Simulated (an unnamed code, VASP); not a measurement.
Li2MoN2 in VASP and in the unnamed code

INCAR

```
  PREC = Accurate
  ENCUT = 600
  EDIFF = 1E-6
  ISMEAR = 0
  SIGMA = 0.1
  LREAL = F
  LASPH = T
  NELM = 80
  ALGO = Normal
  ISIF = 3
  LWAVE = F
  LCHARG = F
  GGA = PE
  IBRION = 2
  NSW = 100
  EDIFFG = -0.01
```

Contents of KPOINTS:

```
regular mesh
0
Gamma
  18 18 18
```

File POSCAR:

```
Li2MoN2
1.0
   -1.3936416819      1.3936416819      5.1100863322
    1.3936416819     -1.3936416819      5.1100863322
    1.3936416819      1.3936416819     -5.1100863322
Li Mo N
2 1 2
Direct
    0.2500000000      0.7500000000      0.5000000000
    0.7500000000      0.2500000000      0.5000000000
    0.0000000000      0.0000000000      0.0000000000
    0.6153842413      0.6153842413      0.0000000000
    0.3846157587      0.3846157587      0.0000000000
```

Input for the unnamed code:

```yaml
crystal:
  lattice:
    - [-1.3936416819, 1.3936416819, 5.1100863322]
    - [1.3936416819, -1.3936416819, 5.1100863322]
    - [1.3936416819, 1.3936416819, -5.1100863322]
  atoms:
    - { symbol: Li, position: [0.25, 0.75, 0.5] }
    - { symbol: Li, position: [0.75, 0.25, 0.5] }
    - { symbol: Mo, position: [0.0, 0.0, 0.0] }
    - { symbol: "N", position: [0.6153842413, 0.6153842413, 0.0] }
    - { symbol: "N", position: [0.3846157587, 0.3846157587, 0.0] }
basis:
  ecutwfc: 420
kpoints:
  mp_grid: { grid: [18, 18, 18] }
hamiltonian:
  xc: pbe
scf:
  occupations: { method: gaussian, width: 0.1 }
output:
  forces: true
  stress: true
  eigenvalues: true
relax:
  adjacent_minimum: "off"
  f_tol: 0.01
  max_steps: 80
  cell: { stress_tol: 0.05 }
```

Alike in both runs: task relaxation of cell and atoms; functional PBE; k mesh 18 × 18 × 18; occupations gaussian, width 0.1 eV; no spin polarisation.

|  | VASP | unnamed code |
| --- | --- | --- |
| version | VASP 6.6.1 | unnamed code |
| potentials or method | VASP PAW PBE potentials, release 64 (Li_sv, Mo_sv, N) | scalar-relativistic, plane waves, PAW |
| plane-wave cutoff (eV) | 600 | 420 |
| valence electrons in the cell | 30 | 30 |

|  | VASP | unnamed code | unnamed code less VASP |
| --- | --- | --- | --- |
| gap on the k mesh at the Fermi level, each at its own relaxed structure (eV) | none | none | - |
| relaxed volume (Å³/atom) | 7.95 | 7.94 | -0.013 |
| relaxed length of the cell vector where the two differ most in proportion (Å) | 5.483 | 5.479 | -0.0042 |

A gap of «none» marks a metal or a gap that the smearing closes.

Noted on VASP's run: the cutoff is under 1.25 times that of the potentials, so the pressure is a little rough.

Cost of the runs:

- unnamed code: 68 s of wall time on 1 thread of an Arm Neoverse V2, started by `dft run input.yaml --threads 1 --pin off --max-ram 2560MiB --backend cpu --events-out ev --progress --plain --runs-dir out`.

Each time is that of a single run on a host shared with other jobs, which can slow it. The unnamed code's time covers its whole relaxation, of 4 steps. The unnamed code was a development build.
